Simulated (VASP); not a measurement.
# HfSiO4 (I4_1/amd) in VASP: relaxation of cell and atoms with LDA

Aim: the relaxation of cell and atoms of HfSiO4 with LDA.

All numbers are computed with VASP 6.6.1; they aren't measurements. Logs are shortened: lines on timing, memory, paths and dates and some standing lists are left out, and cuts for length are marked.

## Step 1: The cell of the first run

Symmetry: I4_1/amd, No. 141, tetragonal system. Conventional cell: a = 6.553 Å, b = 6.553 Å, c = 5.964 Å, α = 90.00°, β = 90.00°, γ = 90.00°. Within 2.8 Å of Hf (site symmetry -4m2) lie 8 O at 2.10 to 2.26 Å. Within 2.2 Å of Si (site symmetry -4m2) lie 4 O at 1.62 Å. O (site symmetry m) has 1 Si at 1.62 Å and 2 Hf at 2.10 to 2.26 Å within 2.3 Å.

## Step 2: Relaxation of cell and atoms, LDA

Contents of INCAR:

```
PREC     = Accurate       # precision mode
ENCUT    = 600            # plane-wave cutoff, eV
EDIFF    = 1E-6           # SCF threshold, eV
ISMEAR   = 0              # smearing method
SIGMA    = 0.02           # smearing width, eV
LREAL    = False          # projectors in reciprocal space
LASPH    = True           # aspherical terms in the spheres
NELM     = 100            # most SCF steps
ALGO     = Normal         # electronic algorithm
ISIF     = 3              # what is computed and relaxed
LWAVE    = False          # write WAVECAR
LCHARG   = False          # write CHGCAR
IBRION   = 2              # ionic algorithm
NSW      = 100            # ionic steps
EDIFFG   = -0.002         # ionic threshold
```

Contents of KPOINTS:

```
regular mesh
0
Gamma
  6 6 6
```

Contents of POSCAR:

```
HfSiO4
1.0
   -3.2767016800      3.2767016800      2.9822469600
    3.2767016800     -3.2767016800      2.9822469600
    3.2767016800      3.2767016800     -2.9822469600
Hf Si O
2 2 8
Direct
    0.0000000000      0.0000000000      0.0000000000
    0.7500000000      0.2500000000      0.5000000000
    0.2500000000      0.7500000000      0.5000000000
    0.5000000000      0.5000000000      0.0000000000
    0.1340875500      0.3192007700      0.8148867800
    0.0692007700      0.7543139900      0.6851132200
    0.0692007700      0.3840875500      0.3148867800
    0.5043139900      0.3192007700      0.1851132200
    0.6807992300      0.4956860100      0.8148867800
    0.6159124500      0.9307992300      0.6851132200
    0.2456860100      0.9307992300      0.3148867800
    0.6807992300      0.8659124500      0.1851132200
```

Potentials or basis: VASP PAW LDA potentials, release 64 (Hf_pv, Si, O).

The run is started by

```bash
> cat potpaw_LDA.64/Hf_pv/POTCAR potpaw_LDA.64/Si/POTCAR potpaw_LDA.64/O/POTCAR > POTCAR
> mpirun -np 1 vasp_std > vasp.out
```

OUTCAR:

```text
PREC = Accurate
   ENCUT = 600
   EDIFF = 1E-6
   ISMEAR = 0
   LREAL = False
   LASPH = True
   NELM = 100
   ISIF = 3
   IBRION = 2
   NSW = 100
   EDIFFG = -0.002

 ion  position               nearest neighbor table
   1  0.000  0.000  0.000-   7 2.10  10 2.10   6 2.10  11 2.10   5 2.26  12 2.26   8 2.26   9 2.26
                             4 2.98   4 2.98   2 3.60   2 3.60   2 3.60   2 3.60
   2  0.750  0.250  0.500-   5 2.10  12 2.10   9 2.10   8 2.10  10 2.26   7 2.26   6 2.26  11 2.26
                             3 2.98   3 2.98   1 3.60   1 3.60   1 3.60   1 3.60
   3  0.250  0.750  0.500-   6 1.62  11 1.62  10 1.62   7 1.62   2 2.98   2 2.98
   4  0.500  0.500  0.000-   8 1.62   9 1.62   5 1.62  12 1.62   1 2.98   1 2.98
   5  0.134  0.319  0.815-   4 1.62   2 2.10   1 2.26
   6  0.069  0.754  0.685-   3 1.62   1 2.10   2 2.26
   7  0.069  0.384  0.315-   3 1.62   1 2.10   2 2.26
   8  0.504  0.319  0.185-   4 1.62   2 2.10   1 2.26
   9  0.681  0.496  0.815-   4 1.62   2 2.10   1 2.26
  10  0.616  0.931  0.685-   3 1.62   1 2.10   2 2.26
  11  0.246  0.931  0.315-   3 1.62   1 2.10   2 2.26
  12  0.681  0.866  0.185-   4 1.62   2 2.10   1 2.26

  LATTYP: Found a body centered tetragonal cell.
 ALAT       =     6.5534033600
 C/A-ratio  =     0.9101368544

  Lattice vectors:

 A1 = (  -3.2767016800,   3.2767016800,   2.9822469600)
 A2 = (   3.2767016800,  -3.2767016800,   2.9822469600)
 A3 = (   3.2767016800,   3.2767016800,  -2.9822469600)

Analysis of symmetry for initial positions (statically):
=====================================================================
 Subroutine PRICEL returns:
 Original cell was already a primitive cell.

 Routine SETGRP: Setting up the symmetry group for a
 body centered tetragonal supercell.

 Subroutine GETGRP returns: Found 16 space group operations
 (whereof  8 operations were pure point group operations)
 out of a pool of 16 trial point group operations.

The static configuration has the point symmetry D_2d.
 The point group associated with its full space group is D_4h.

Analysis of symmetry for dynamics (positions and initial velocities):
=====================================================================
 Subroutine PRICEL returns:
 Original cell was already a primitive cell.

 Routine SETGRP: Setting up the symmetry group for a
 body centered tetragonal supercell.

 Subroutine GETGRP returns: Found 16 space group operations
 (whereof  8 operations were pure point group operations)
 out of a pool of 16 trial point group operations.

The dynamic configuration has the point symmetry D_2d.
 The point group associated with its full space group is D_4h.

 Subroutine INISYM returns: Found 16 space group operations
 (whereof  8 operations are pure point group operations),
 and found     1 'primitive' translations

----------------------------------------------------------------------------------------

                                     Primitive cell

  volume of cell :     128.0788

  direct lattice vectors                    reciprocal lattice vectors
    -3.276701680  3.276701680  2.982246960     0.000000000  0.152592469  0.167658818
     3.276701680 -3.276701680  2.982246960     0.152592469  0.000000000  0.167658818
     3.276701680  3.276701680 -2.982246960     0.152592469  0.152592469  0.000000000

  length of vectors
     5.510657377  5.510657377  5.510657377     0.226702318  0.226702318  0.215798339

  position of ions in fractional coordinates (direct lattice)
     0.000000000  0.000000000  0.000000000
     0.750000000  0.250000000  0.500000000
     0.250000000  0.750000000  0.500000000
     0.500000000  0.500000000  0.000000000
     0.134087550  0.319200770  0.814886780
     0.069200770  0.754313990  0.685113220
     0.069200770  0.384087550  0.314886780
     0.504313990  0.319200770  0.185113220
     0.680799230  0.495686010  0.814886780
     0.615912450  0.930799230  0.685113220
     0.245686010  0.930799230  0.314886780
     0.680799230  0.865912450  0.185113220

  ion indices of the primitive-cell ions
   primitive index   ion index
                 1           1
                 2           2
                 3           3
                 4           4
[... 28 lines left out ...]
     0.000000000  0.000000000  0.000000000

 Subroutine IBZKPT returns following result:
 ===========================================

 Found     30 irreducible k-points:

 Following reciprocal coordinates:
            Coordinates               Weight
  0.000000  0.000000  0.000000      1.000000
  0.166667  0.000000  0.000000      8.000000
  0.333333  0.000000 -0.000000      8.000000
  0.500000  0.000000 -0.000000      4.000000
  0.166667  0.166667  0.000000      8.000000
  0.333333  0.166667  0.000000     16.000000
[... 16 lines left out ...]
 -0.333333 -0.333333  0.166667      8.000000
 -0.166667 -0.333333  0.166667      8.000000
 [... further k-points ...]
   k-points           NKPTS =     30   k-points in BZ     NKDIM =     30   number of bands    NBANDS=     45
   number of dos      NEDOS =    301   number of ions     NIONS =     12
   total plane-waves  NPLWV = 110592
   dimension x,y,z NGX =    48 NGY =   48 NGZ =   48
   dimension x,y,z NGXF=    96 NGYF=   96 NGZF=   96
   ions per type =               2   2   8
   NGX,Y,Z   is equivalent  to a cutoff of  14.48, 14.48, 14.48 a.u.
   NGXF,Y,Z  is equivalent  to a cutoff of  28.96, 28.96, 28.96 a.u.
 SYSTEM =  unknown system
   PREC   = accura    normal or accurate (medium, high low for compatibility)
   ISTART =      0    job   : 0-new  1-cont  2-samecut
   ICHARG =      2    charge: 1-file 2-atom 10-const
   ISPIN  =      1    spin polarized calculation?
   LNONCOLLINEAR =      F non collinear calculations
   LSORBIT =      F    spin-orbit coupling
   LASPH  =      T    aspherical Exc in radial PAW
   ENCUT  =  600.0 eV  44.10 Ry    6.64 a.u.  11.01 11.01 11.01*2*pi/ulx,y,z
   NELM   =    100;   NELMIN=  2; NELMDL= -5     # of ELM steps
   EDIFF  = 0.1E-05   stopping-criterion for ELM
   LREAL  =      F    real-space projection
   EDIFFG = -.2E-02   stopping-criterion for IOM
   NSW    =    100    number of steps for IOM
   IBRION =      2    ionic relax: 0-MD 1-quasi-New 2-CG
   NFREE  =      1    steps in history (QN), initial steepest desc. (CG)
   ISIF   =      3    stress and relaxation
   ISYM   =      2    0-nonsym 1-usesym 2-fastsym
   POTIM  = 0.5000    time-step for ionic-motion
   TEBEG  =    0.0;   TEEND  =   0.0 temperature during run
   PSTRESS=    0.0 pullay stress
   NELECT =      76.0000    total number of electrons
   NUPDOWN=      -1.0000    fix difference up-down
   EMIN   =  10.00;   EMAX   =-10.00  energy-range for DOS
   EFERMI =   0.00;   METHOD = LEGACY
   ISMEAR =     0;   SIGMA  =   0.02  broadening in eV -4-tet -1-fermi 0-gaus
   EFERMI_NEDOS =   21; number of points for ismear=-14 and -15
   IALGO  =     38    algorithm
   IMIX   =      4    mixing-type and parameters
     AMIX     =   0.40;   BMIX     =  1.00
     AMIX_MAG =   1.60;   BMIX_MAG =  1.00
  volume/ion in A,a.u.               =      10.67        72.03
  Fermi-wavevector in a.u.,A,eV,Ry     =   1.375689  2.599675 25.749296  1.892520
  Thomas-Fermi vector in A             =   2.501002
   LORBIT       =      0    0 simple, 1 ext, 2 COOP (PROOUT), +10 PAW based schemes
   GGA     = CA    functional components
   LHFCALC =     F    Hartree Fock is set to
   AEXX    =    0.0000 exact exchange contribution
   IVDW    =     0    specifies the selected vdW correction
   LEPSILON=     F    determine dielectric tensor
   LRPA    =     F    only Hartree local field effects (RPA)
 conjugate gradient relaxation of ions
 non-spin polarized calculation
 Gauss-broadening in eV      SIGMA  =   0.02
  energy-cutoff  :      600.00
  volume of cell :      128.08
 maximum number of plane-waves:      4308
 NGX is ok and might be reduce to    48
   NGX = 21   NGY = 21   NGZ = 21

--------------------------------------- Ionic step        1  -------------------------------------------

 number of electron      76.0000008 magnetization

 Free energy of the ion-electron system (eV)
  ---------------------------------------------------
  ext. energy  EPLUGINS =         0.00000000
  ---------------------------------------------------
  free energy    TOTEN  =      -119.04301560 eV

  energy without entropy =     -119.04301560  energy(sigma->0) =     -119.04301560

------------------------ aborting loop because EDIFF is reached ----------------------------------------

  FORCE on cell =-STRESS in cart. coord.  units (eV):
  Direction    XX          YY          ZZ          XY          YZ          ZX
  --------------------------------------------------------------------------------------
  -------------------------------------------------------------------------------------
  Total       -4.0853403     -4.0853403     -4.6219994      0.0000000      0.0000000      0.0000000
  in kB      -51.1047679    -51.1047679    -57.8179995      0.0000000      0.0000000      0.0000000
  external PRESSURE =     -53.3425118 kB  Pullay stress =       0.0000000 kB
[... 119 lines left out ...]
  FREE ENERGIE OF THE ION-ELECTRON SYSTEM (eV)
  ---------------------------------------------------
  free  energy   TOTEN  =      -119.1026166227 eV

  energy  without entropy=     -119.1026166227  energy(sigma->0) =     -119.10261662

[... ionic steps 4 to 9 ...]

--------------------------------------- Ionic step       10  -------------------------------------------

 number of electron      76.0000012 magnetization

------------------------ aborting loop because EDIFF is reached ----------------------------------------
[... 87 lines left out ...]
--------------------------------------- Ionic step       12  -------------------------------------------

 number of electron      76.0000012 magnetization

 Free energy of the ion-electron system (eV)
  ---------------------------------------------------
  ext. energy  EPLUGINS =         0.00000000
  ---------------------------------------------------
  free energy    TOTEN  =      -119.10471051 eV

  energy without entropy =     -119.10471051  energy(sigma->0) =     -119.10471051

 E-fermi :   3.4975     XC(G=0): -11.7518

 val. band max:        3.3244279734   @ k =   0.0000   0.0000   0.0000
 cond. band min:       8.7481643141   @ k =   0.5000   0.5000  -0.0000
 fundamental gap:      5.4237363407
 Fermi energy:         3.4974582026

 k-point     1 :       0.0000    0.0000    0.0000
  band No.  band energies     occupation
      1     -25.5967      2.00000
      2     -25.5967      2.00000
      3     -25.5010      2.00000
      4     -25.4884      2.00000
      5     -25.3772      2.00000
      6     -25.3772      2.00000
[... 1141 lines left out ...]
     44      10.8361      0.00000
     45      11.4595      0.00000

 [... further k-points ...]

------------------------ aborting loop because EDIFF is reached ----------------------------------------

  FORCE on cell =-STRESS in cart. coord.  units (eV):
  Direction    XX          YY          ZZ          XY          YZ          ZX
  --------------------------------------------------------------------------------------
  -------------------------------------------------------------------------------------
  Total       -0.0059808     -0.0059808     -0.0205383      0.0000000      0.0000000      0.0000000
  in kB       -0.0765593     -0.0765593     -0.2629089      0.0000000      0.0000000      0.0000000
  external PRESSURE =      -0.1386759 kB  Pullay stress =       0.0000000 kB
[... 27 lines left out ...]
  FREE ENERGIE OF THE ION-ELECTRON SYSTEM (eV)
  ---------------------------------------------------
  free  energy   TOTEN  =      -119.1047105060 eV

  energy  without entropy=     -119.1047105060  energy(sigma->0) =     -119.10471051

 reached required accuracy - stopping structural energy minimisation
```

Wall time 14 min (1 thread of Intel Xeon 6975P-C (Granite Rapids), shared host); peak memory 0.42 GiB.

Results:

* Free energy: -119.1047 eV
* Relaxed volume: 10.43 Å³/atom
* Relaxed cell: a = 5.469 Å, b = 5.469 Å, c = 5.469 Å, α = 107.02°, β = 107.02°, γ = 114.50°
* Space group after relaxing (to 0.1 Å): I4_1/amd (No. 141)
* Energy gained by relaxing: 5.1 meV/atom
* Ionic steps: 12
* Pressure after relaxing: 0.0 GPa
* Band gap on the k mesh: 5.42 eV (least direct gap 5.82 eV)

Step by step:
```
step  energy change (eV)  largest force (eV/Å)  pressure (GPa)  volume (Å³)
   1              0.0000                0.2914           -5.33       128.08
   2              0.0238                0.0763            7.74       121.60
   3             -0.0596                0.1391            0.43       125.05
   4             -0.0596                0.1453            0.21       125.11
   5             -0.0580                0.2184           -0.66       125.31
   6             -0.0612                0.0399           -0.15       125.19
   7             -0.0615                0.0200            0.10       125.07
   8             -0.0615                0.0139            0.21       125.03
   9             -0.0617                0.0035           -0.03       125.16
  10             -0.0617                0.0012            0.02       125.14
  11             -0.0617                0.0016            0.02       125.14
  12             -0.0617                0.0003           -0.01       125.16
```

Final structure:
```yaml
crystal:
  lattice:
    - [-3.25219, 3.25219, 2.95842]
    - [3.25219, -3.25219, 2.95842]
    - [3.25219, 3.25219, -2.95842]
  atoms:
    - { symbol: Hf, position: [0.00000, 0.00000, 0.00000] }
    - { symbol: Hf, position: [0.75000, 0.25000, 0.50000] }
    - { symbol: Si, position: [0.25000, 0.75000, 0.50000] }
    - { symbol: Si, position: [0.50000, 0.50000, 0.00000] }
    - { symbol: O, position: [0.13199, 0.31751, 0.81448] }
    - { symbol: O, position: [0.06751, 0.75302, 0.68552] }
    - { symbol: O, position: [0.06751, 0.38199, 0.31448] }
    - { symbol: O, position: [0.50302, 0.31751, 0.18552] }
    - { symbol: O, position: [0.68249, 0.49698, 0.81448] }
    - { symbol: O, position: [0.61801, 0.93249, 0.68552] }
    - { symbol: O, position: [0.24698, 0.93249, 0.31448] }
    - { symbol: O, position: [0.68249, 0.86801, 0.18552] }
```

Caveat: spin-orbit coupling is left out, which moves the levels of the heavy elements. A k mesh can miss the band edges.
